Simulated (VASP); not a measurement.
SiNi, 16 atoms in the cell. Symmetry: P2_13, No. 198, cubic system. The conventional cell has a = 4.468 Å, b = 4.468 Å, c = 4.468 Å, α = 90.00°, β = 90.00°, γ = 90.00°. Si (site symmetry 3) has 7 Ni at 2.34 to 2.42 Å and 6 Si at 2.76 Å within 3.1 Å. Ni (site symmetry 3) has 7 Si at 2.34 to 2.42 Å and 6 Ni at 2.75 Å within 3.1 Å. 

- Program: VASP 6.6.1
- Task: single point
- Functional: PBEsol
- Potentials or basis: VASP PAW PBE potentials, release 64 (Si, Ni)
- Cutoff: 600 eV
- k mesh: 8 × 8 × 8
- Occupations: gaussian, width 0.1 eV
- Spin: no spin polarisation
- Dipole correction: no
- Further INCAR settings: ALGO = Normal; EDIFF = 1e-06; NBANDS = 70

Potentials or basis: VASP PAW PBE potentials, release 64 (Si, Ni).

The run is started by

```bash
$ cat potpaw_PBE.64/Si/POTCAR potpaw_PBE.64/Ni/POTCAR > POTCAR
$ mpirun -np 1 vasp_std > vasp.out
```

Hardware: 1 thread of Oxide Virtual Turin-like Processor, on a shared host.

**Question.** How long does it take, and how much memory?

**Answer.** Run time: 14 min on 1 thread of Oxide Virtual Turin-like Processor, with other jobs on the host, peak memory 0.54 GiB. Counts: scf iterations 15, k points 35.
